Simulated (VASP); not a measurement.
Wanted: the native input for a VASP 6.6.1 run.

- Task: single point
- Functional: PBEsol
- Potentials or basis: VASP PAW PBE potentials, release 64 (Ir)
- Cutoff: 500 eV
- k mesh: 18 × 18 × 18
- Occupations: gaussian, width 0.05 eV
- Spin: no spin polarisation
- Dipole correction: no
- Further INCAR settings: ALGO = Normal; EDIFF = 1e-06; NBANDS = 10

The structure of Ir lies in POSCAR:

```
Ir
1.0
    0.0000000000      1.9150044939      1.9150044939
    1.9150044939      0.0000000000      1.9150044939
    1.9150044939      1.9150044939      0.0000000000
Ir
1
Direct
    0.0000000000      0.0000000000      0.0000000000
```

These files were run (other wordings do the same):

INCAR

```
SYSTEM = Ir
PREC = Accurate
ENCUT = 500
EDIFF = 1E-6
ISMEAR = 0
SIGMA = 0.05
LREAL = .False.
LASPH = .True.
NELM = 120
ALGO = Normal
ISIF = 2
LWAVE = .False.
LCHARG = .True.
GGA = PS
LELF = .True.
LVHAR = .True.
NBANDS = 10
GGA_COMPAT = .False.
```

KPOINTS

```
regular mesh
0
Gamma
  18 18 18
  0 0 0
```

Potentials or basis: VASP PAW PBE potentials, release 64 (Ir).

Launch:

```bash
$ cat potpaw_PBE.64/Ir/POTCAR > POTCAR
$ mpirun -np 1 vasp_std > vasp.out
```

Results of the run:

```yaml
Pressure: 1.0 GPa
Band_gap_on_the_k_mesh: zero (an odd number of electrons rules out a gap without spin polarisation)
```

Caveat: the PAW data sets were made with another functional, which shifts forces and pressure a little; spin-orbit coupling is left out, which moves the levels of the heavy elements.

Wall time 22 s on 1 thread of Intel Xeon 8481C, with other jobs on the host, peak memory 0.15 GiB.
